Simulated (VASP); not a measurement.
# TiAl (P4/mmm) in VASP: further runs, part 2 of 2

VASP 6.6.1.

## Step 4: Single point, PBEsol (14.46 Å³/atom)

Contents of INCAR:

```
SYSTEM = TiAl
PREC = Accurate
ENCUT = 520
EDIFF = 1E-7
ISMEAR = 0
SIGMA = 0.15
LREAL = .FALSE.
LASPH = .TRUE.
NELM = 100
ALGO = Fast
ISIF = 2
LWAVE = .FALSE.
LCHARG = .TRUE.
GGA = PS
LELF = .TRUE.
LVHAR = .TRUE.
NBANDS = 14
```

Contents of KPOINTS:

```
Automatic mesh
0
G
  16 16 16
  0 0 0
```

Contents of POSCAR:

```
TiAl
1.0
    2.7977444828      0.0000000000      0.0000000000
    0.0000000000      2.7977444828      0.0000000000
    0.0000000000      0.0000000000      3.6949811385
Ti Al
1 1
Direct
    0.0000000000      0.0000000000      0.0000000000
    0.5000000000      0.5000000000      0.5000000000
```

Potentials or basis: VASP PAW PBE potentials, release 64 (Ti_sv, Al).

Command:

```bash
cat potpaw_PBE.64/Ti_sv/POTCAR potpaw_PBE.64/Al/POTCAR > POTCAR
mpirun -np 1 vasp_std > vasp.out
```

OUTCAR:

```text
SYSTEM = TiAl
   PREC = Accurate
   ENCUT = 520
   EDIFF = 1E-7
   ISMEAR = 0
   LREAL = .FALSE.
   LASPH = .TRUE.
   NELM = 100
   ISIF = 2
   GGA = PS

 ion  position               nearest neighbor table
   1  0.000  0.000  0.000-   2 2.71   2 2.71   2 2.71   2 2.71   2 2.71   2 2.71   2 2.71   2 2.71

   2  0.500  0.500  0.500-   1 2.71   1 2.71   1 2.71   1 2.71   1 2.71   1 2.71   1 2.71   1 2.71

  LATTYP: Found a simple tetragonal cell.
 ALAT       =     2.7977444828
 C/A-ratio  =     1.3207000000

  Lattice vectors:

 A1 = (   2.7977444828,   0.0000000000,   0.0000000000)
 A2 = (   0.0000000000,   2.7977444828,   0.0000000000)
 A3 = (   0.0000000000,   0.0000000000,   3.6949811385)

Analysis of symmetry for initial positions (statically):
=====================================================================
 Subroutine PRICEL returns:
 Original cell was already a primitive cell.

 Routine SETGRP: Setting up the symmetry group for a
 simple tetragonal supercell.

 Subroutine GETGRP returns: Found 16 space group operations
 (whereof 16 operations were pure point group operations)
 out of a pool of 16 trial point group operations.

[... 179 lines left out ...]
      7       8.4426      2.00000
      8      10.3413      0.00000
      9      11.7782      0.00000
     10      11.7782      0.00000
     11      12.9289      0.00000
     12      17.5662      0.00000
     13      17.6984      0.00000
     14      17.6984      0.00000
[... 377 lines left out ...]
      1     -46.5750      2.00000
      2     -23.2502      2.00000
      3     -23.0788      2.00000
      4     -22.7427      2.00000
      5       4.7611      2.00000
      6       4.8275      2.00000
      7       8.1210      2.00000
      8       9.5143      1.03715
      9      10.5753      0.00000
     10      11.4845      0.00000
     11      14.2662      0.00000
     12      16.3076      0.00000
     13      16.8800      0.00000
     14      18.6443      0.00000

 [... further k-points ...]

------------------------ aborting loop because EDIFF is reached ----------------------------------------

  FORCE on cell =-STRESS in cart. coord.  units (eV):
  Direction    XX          YY          ZZ          XY          YZ          ZX
  --------------------------------------------------------------------------------------
  -------------------------------------------------------------------------------------
  Total        1.8408162      1.8408162      2.8967523      0.0000000     -0.0000000      0.0000000
  in kB      101.9747586    101.9747586    160.4699136      0.0000000     -0.0000000      0.0000000
  external PRESSURE =     121.4731436 kB  Pullay stress =       0.0000000 kB

 VOLUME and BASIS-vectors are now :
 -----------------------------------------------------------------------------
  energy-cutoff  :      520.00
  volume of cell :       28.92
      direct lattice vectors                 reciprocal lattice vectors
     2.797744483  0.000000000  0.000000000     0.357430783  0.000000000  0.000000000
     0.000000000  2.797744483  0.000000000     0.000000000  0.357430783  0.000000000
     0.000000000  0.000000000  3.694981139     0.000000000  0.000000000  0.270637376

 POSITION                                       TOTAL-FORCE (eV/Angst)
 -----------------------------------------------------------------------------------
      0.00000      0.00000      0.00000         0.000000      0.000000      0.000000
      1.39887      1.39887      1.84749         0.000000      0.000000      0.000000
 -----------------------------------------------------------------------------------
    total drift:                               -0.000000      0.000000      0.000000

  FREE ENERGIE OF THE ION-ELECTRON SYSTEM (eV)
  ---------------------------------------------------
  free  energy   TOTEN  =       -13.1307383926 eV

  energy  without entropy=      -13.1117085088  energy(sigma->0) =      -13.12122345
```

OSZICAR:

```text
N       E                     dE             d eps       ncg     rms          rms(c)
DAV:   1     0.101527666379E+03    0.10153E+03   -0.71304E+03 11358   0.111E+03
DAV:   2    -0.908416517222E+01   -0.11061E+03   -0.10627E+03 11808   0.306E+02
DAV:   3    -0.145653709060E+02   -0.54812E+01   -0.53486E+01 16806   0.654E+01
[... 22 lines left out ...]
RMM:  26    -0.131307377508E+02   -0.35924E-06   -0.34349E-06 12020   0.662E-03    0.550E-04
RMM:  27    -0.131307379942E+02   -0.24337E-06   -0.21643E-06 11612   0.591E-03    0.420E-04
RMM:  28    -0.131307381817E+02   -0.18757E-06   -0.17623E-06 10287   0.474E-03    0.622E-04
RMM:  29    -0.131307383017E+02   -0.11997E-06   -0.11360E-06  9586   0.397E-03    0.703E-04
RMM:  30    -0.131307383926E+02   -0.90912E-07   -0.95312E-07  8995   0.333E-03
   1 F= -.13130738E+02 E0= -.13121223E+02  d E =-.190299E-01
```

Wall time 2.9 min (1 thread of Intel Xeon 8481C, shared host); peak memory 0.29 GiB.

What came out:

```yaml
Free_energy: -13.1307 eV
Pressure: 12.1 GPa
Band_gap_on_the_k_mesh: zero (an odd number of electrons rules out a gap without spin polarisation)
```

Levels at points of the mesh, in eV from the Fermi level:
```csv
k point,band 4,band 5,band 6,band 7,band 8,band 9,band 10,band 11,band 12,band 13
"(0.00, 0.00, 0.00)",-32.23,-9.53,-1.97,-1.08,0.82,2.26,2.26,3.41,8.05,8.18
"(0.50, 0.00, 0.00)",-32.18,-5.01,-4.90,-1.56,-0.31,1.60,2.67,4.86,6.07,6.36
"(0.50, 0.50, 0.00)",-32.54,-3.87,-0.86,-0.76,-0.76,-0.20,-0.20,4.49,6.09,6.89
"(0.00, 0.00, 0.50)",-32.23,-7.50,-5.47,-0.74,1.33,1.62,1.62,3.45,7.69,10.65
"(0.50, 0.00, 0.50)",-32.18,-5.31,-2.91,-1.33,-1.25,1.71,2.00,2.20,5.05,6.11
"(0.50, 0.50, 0.50)",-32.58,-3.00,-2.82,-2.82,2.09,2.61,2.78,4.31,4.31,4.50
```

Caveat: the stress differs along the axes, from 10 to 16 GPa; the PAW data sets were made with another functional, which shifts forces and pressure a little.

## Step 5: Summary

```tsv
cell	further INCAR settings	gap on the mesh (eV)	pressure (GPa)
a = 2.671, b = 2.671, c = 4.054 Å, 2 atoms	ALGO = Fast; EDIFF = 1e-07; NBANDS = 14	none	12.4
a = 2.931, b = 2.931, c = 3.368 Å, 2 atoms	ALGO = Fast; EDIFF = 1e-06; NBANDS = 14	none	11.9
a = 2.798, b = 2.798, c = 3.695 Å, 2 atoms	ALGO = Fast; EDIFF = 1e-07; NBANDS = 14	none	12.1
```

Alike in all rows: task single point; level PBEsol; potentials or basis VASP PAW PBE potentials, release 64 (Ti_sv, Al); no spin polarisation; k mesh 16 × 16 × 16; cutoff (eV) 520; smearing gaussian 0.15 eV.

Caveats: the PAW data sets were made with another functional, which shifts forces and pressure a little; the stress differs along the axes, from 9 to 14 GPa (at least some runs); the stress differs along the axes, from 9 to 18 GPa (at least some runs); the stress differs along the axes, from 10 to 16 GPa (at least some runs).

Absolute energies hang on the potentials; compare differences alone.
